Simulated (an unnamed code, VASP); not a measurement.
## NaI: VASP beside the unnamed code

```
Na I
1.0
     0.00000    3.21951    3.21951
     3.21951    0.00000    3.21951
     3.21951    3.21951    0.00000
Na I
1 1
Cartesian
  0.0000 0.0000 0.0000
  1.6098 1.6098 1.6098
```

Alike in both runs: task relaxation of cell and atoms; functional PBE; k mesh 10 × 10 × 10; occupations fermi-dirac, width 0.05 eV; no spin polarisation.

```csv
,VASP,unnamed code
version,VASP 6.6.1,unnamed code
potentials or method,"VASP PAW PBE potentials, release 64 (Na_pv, I)","PAW with the unnamed code's default frozen-core files, scalar-relativistic"
plane-wave cutoff (eV),600,420
valence electrons in the cell,14,26
```

|  | VASP | unnamed code | unnamed code less VASP |
| --- | --- | --- | --- |
| relaxed volume (Å³/atom) | 45.96 | 45.94 | -0.027 |
| relaxed cell length with the largest relative difference (Å) | 5.066 | 5.065 | -0.0010 |

VASP's potentials hold 14 valence electrons a cell and the unnamed code's 26, so a difference there can come from the potentials and not from the codes.

Spin-orbit coupling is off throughout. Noted on VASP's run: the volume moved by over 15 %.
